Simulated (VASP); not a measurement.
# Nb (Fm-3m) in VASP: single point with LDA

Aim: the single point of Nb with LDA.

Program: VASP 6.6.1. These are calculated values, not measurements. Logs are shortened: lines on timing, memory, paths and dates and some standing lists are left out, and cuts for length are marked.

## Step 1: The cell of the first run

The structure is cubic, space group Fm-3m (No. 225). Conventional cell: a = 4.142 Å, b = 4.142 Å, c = 4.142 Å, α = 90.00°, β = 90.00°, γ = 90.00°. Nb (site symmetry m-3m) has 12 Nb at 2.93 Å within 3.9 Å.

This isn't the form of Nb at room conditions, which is bcc.

## Step 2: Single point, LDA, non-collinear spin, zero start, spin-orbit coupling

Input file INCAR:

```
SYSTEM = Nb
PREC = Accurate
ENCUT = 500
EDIFF = 1E-6
ISMEAR = -1
SIGMA = 0.1
LREAL = .FALSE.
LASPH = .TRUE.
NELM = 200
ALGO = Normal
ISIF = 2
LWAVE = .FALSE.
LCHARG = .FALSE.
MAGMOM = 0 0 0
LORBIT = 11
LSORBIT = .TRUE.
GGA_COMPAT = .FALSE.
LORBMOM = .TRUE.
LMAXMIX = 4
GGA = CA
NBANDS = 24
```

Input file KPOINTS:

```
regular mesh
0
G
  13 13 13
  0 0 0
```

Input file POSCAR:

```
Nb
1.0
    0.0000000000      2.0711543911      2.0711543911
    2.0711543911      0.0000000000      2.0711543911
    2.0711543911      2.0711543911      0.0000000000
Nb
1
Direct
    0.0000000000      0.0000000000      0.0000000000
```

Potentials or basis: VASP PAW LDA potentials, release 64 (Nb_sv).

Command:

```bash
$ cat potpaw_LDA.64/Nb_sv/POTCAR > POTCAR
$ mpirun -np 1 vasp_ncl > vasp.out
```

OUTCAR:

```text
SYSTEM = Nb
   PREC = Accurate
   ENCUT = 500
   EDIFF = 1E-6
   ISMEAR = -1
   LREAL = .FALSE.
   LASPH = .TRUE.
   NELM = 200
   ISIF = 2
   LORBIT = 11
   LSORBIT = .TRUE.
   GGA = CA

 ion  position               nearest neighbor table
   1  0.000  0.000  0.000-

  LATTYP: Found a face centered cubic cell.
 ALAT       =     4.1423087822

  Lattice vectors:

 A1 = (   0.0000000000,   2.0711543911,   2.0711543911)
 A2 = (   2.0711543911,   0.0000000000,   2.0711543911)
 A3 = (   2.0711543911,   2.0711543911,   0.0000000000)

Analysis of symmetry for initial positions (statically):
=====================================================================
 Subroutine PRICEL returns:
 Original cell was already a primitive cell.

 Routine SETGRP: Setting up the symmetry group for a
 face centered cubic supercell.

 Subroutine GETGRP returns: Found 48 space group operations
 (whereof 48 operations were pure point group operations)
 out of a pool of 48 trial point group operations.

The static configuration has the point symmetry O_h .

Analysis of symmetry for dynamics (positions and initial velocities):
=====================================================================
 Subroutine PRICEL returns:
 Original cell was already a primitive cell.

 Routine SETGRP: Setting up the symmetry group for a
 face centered cubic supercell.

 Subroutine GETGRP returns: Found 48 space group operations
 (whereof 48 operations were pure point group operations)
 out of a pool of 48 trial point group operations.

The dynamic configuration has the point symmetry O_h .

Analysis of structural, dynamic, and magnetic symmetry:
=====================================================================
 Subroutine PRICEL returns:
 Original cell was already a primitive cell.

 Routine SETGRP: Setting up the symmetry group for a
 face centered cubic supercell.

 Subroutine GETGRP returns: Found 48 space group operations
 (whereof 48 operations were pure point group operations)
 out of a pool of 48 trial point group operations.

The overall configuration has the point symmetry O_h .

 Subroutine INISYM returns: Found 48 space group operations
 (whereof 48 operations are pure point group operations),
 and found     1 'primitive' translations

[... 146 lines left out ...]
 cond. band min:      11.5441840764   @ k =   0.3846   0.2308   0.0000
 fundamental gap:      0.0109293415
 Fermi energy:        11.5370656169

 k-point     1 :       0.0000    0.0000    0.0000
  band No.  band energies     occupation
      1     -42.8746      1.00000
      2     -42.8746      1.00000
      3     -19.7621      1.00000
      4     -19.7621      1.00000
      5     -17.5948      1.00000
      6     -17.5948      1.00000
[... 637 lines left out ...]
     23      25.4198      0.00000
     24      25.4198      0.00000

 [... further k-points ...]

------------------------ aborting loop because EDIFF is reached ----------------------------------------

  FORCE on cell =-STRESS in cart. coord.  units (eV):
  Direction    XX          YY          ZZ          XY          YZ          ZX
  --------------------------------------------------------------------------------------
  -------------------------------------------------------------------------------------
  Total       -0.0197667     -0.0197667     -0.0197667      0.0000000      0.0000000     -0.0000000
  in kB       -1.7822850     -1.7822850     -1.7822850      0.0000000      0.0000000     -0.0000000
  external PRESSURE =      -1.7822850 kB  Pullay stress =       0.0000000 kB

 VOLUME and BASIS-vectors are now :
 -----------------------------------------------------------------------------
  energy-cutoff  :      500.00
  volume of cell :       17.77
      direct lattice vectors                 reciprocal lattice vectors
     0.000000000  2.071154391  2.071154391    -0.241411264  0.241411264  0.241411264
     2.071154391  0.000000000  2.071154391     0.241411264 -0.241411264  0.241411264
     2.071154391  2.071154391  0.000000000     0.241411264  0.241411264 -0.241411264

 POSITION                                       TOTAL-FORCE (eV/Angst)
 -----------------------------------------------------------------------------------
      0.00000      0.00000      0.00000         0.000000      0.000000      0.000000
 -----------------------------------------------------------------------------------
    total drift:                                0.000000      0.000000      0.000000

  FREE ENERGIE OF THE ION-ELECTRON SYSTEM (eV)
  ---------------------------------------------------
  free  energy   TOTEN  =       -11.0062897870 eV

  energy  without entropy=      -10.9547181800  energy(sigma->0) =      -10.98050398

 orbital moment (x)

 # of ion     p       d       tot
 ----------------------------------------
  1        -0.000   0.000   0.000
 ----------------------------------------
           -0.000   0.000   0.000

 orbital moment (y)

 # of ion     p       d       tot
 ----------------------------------------
  1        -0.000  -0.000  -0.000
 ----------------------------------------
           -0.000  -0.000  -0.000

 orbital moment (z)

 # of ion     p       d       tot
 ----------------------------------------
  1         0.000   0.000   0.000
 ----------------------------------------
            0.000   0.000   0.000

 Spin-Orbit-Coupling matrix elements

 Ion:    1  E_soc:     -0.1870366
 l=   1
     0.0000000    -0.0283204    -0.0283204
    -0.0283204     0.0000000    -0.0283204
    -0.0283204    -0.0283204     0.0000000
 l=   2
     0.0000000    -0.0007091     0.0000000    -0.0007091    -0.0021433
    -0.0007091     0.0000000    -0.0016075    -0.0007091    -0.0005358
     0.0000000    -0.0016075     0.0000000    -0.0016075     0.0000000
    -0.0007091    -0.0007091    -0.0016075     0.0000000    -0.0005358
    -0.0021433    -0.0005358     0.0000000    -0.0005358     0.0000000
 l=   3
     0.0000000     0.0000000     0.0000000     0.0000000     0.0000000     0.0000000     0.0000000
     0.0000000     0.0000000     0.0000000     0.0000000     0.0000000     0.0000000     0.0000000
     0.0000000     0.0000000     0.0000000     0.0000000     0.0000000     0.0000000     0.0000000
     0.0000000     0.0000000     0.0000000     0.0000000     0.0000000     0.0000000     0.0000000
     0.0000000     0.0000000     0.0000000     0.0000000     0.0000000     0.0000000     0.0000000
     0.0000000     0.0000000     0.0000000     0.0000000     0.0000000     0.0000000     0.0000000
     0.0000000     0.0000000     0.0000000     0.0000000     0.0000000     0.0000000     0.0000000

 total charge

# of ion       s       p       d       tot
------------------------------------------
    1        2.237   6.008   2.505  10.750

 magnetization (x)

# of ion       s       p       d       tot
------------------------------------------
    1        0.000   0.000  -0.000  -0.000

 magnetization (y)

# of ion       s       p       d       tot
------------------------------------------
    1        0.000  -0.000   0.000   0.000

 magnetization (z)

# of ion       s       p       d       tot
------------------------------------------
    1       -0.000   0.000   0.000   0.000
```

OSZICAR:

```text
N       E                     dE             d eps       ncg     rms          rms(c)
DAV:   1     0.151118366777E+03    0.15112E+03   -0.68021E+03  4048   0.111E+03
DAV:   2    -0.141661540383E+01   -0.15253E+03   -0.14702E+03  4400   0.466E+02
DAV:   3    -0.111030165622E+02   -0.96864E+01   -0.92869E+01  7616   0.948E+01
DAV:   4    -0.114483489487E+02   -0.34533E+00   -0.33970E+00  5600   0.147E+01
DAV:   5    -0.114678010998E+02   -0.19452E-01   -0.19427E-01  6440   0.348E+00    0.712E+00
DAV:   6    -0.110546863037E+02    0.41311E+00   -0.57133E-01  6088   0.101E+01    0.250E+00
DAV:   7    -0.110027550682E+02    0.51931E-01   -0.22248E-01  6944   0.566E+00    0.102E+00
DAV:   8    -0.110057556734E+02   -0.30006E-02   -0.12550E-02  5800   0.137E+00    0.777E-01
DAV:   9    -0.110063584510E+02   -0.60278E-03   -0.26371E-03  5760   0.630E-01    0.943E-02
DAV:  10    -0.110062931693E+02    0.65282E-04   -0.43474E-04  6328   0.262E-01    0.312E-02
DAV:  11    -0.110062898196E+02    0.33497E-05   -0.22796E-05  5680   0.644E-02    0.552E-03
DAV:  12    -0.110062897870E+02    0.32629E-07   -0.70085E-07  4528   0.102E-02
   1 F= -.11006290E+02 E0= -.10980504E+02  d E =-.515716E-01  mag=    -0.0000     0.0000     0.0000
```

stdout:

```text
POSCAR found type information on POSCAR Nb
 POSCAR found :  1 types and       1 ions
 scaLAPACK will be used
 LDA part: xc-table for (Slater(with rela. corr.)+CA(PZ))
 , standard interpolation
 POSCAR, INCAR and KPOINTS ok, starting setup
 FFT: planning ... GRIDC
 FFT: planning ... GRID_SOFT
 FFT: planning ... GRID
 WAVECAR not read
 entering main loop
```

It took 60 s on 1 thread of Intel Xeon (Emerald Rapids), shared host; peak memory 0.2 GiB.

What came out:

| Property | Result |
| --- | --- |
| Free energy | -11.0063 eV |
| Pressure | -0.2 GPa |
| Net moment | 0.00 μB per cell |
| Valence electrons inside the program's atomic spheres | Nb 10.75 |

Moments on the atoms (μB; x, y, z):
```
Nb  0.00 0.00 0.00
```
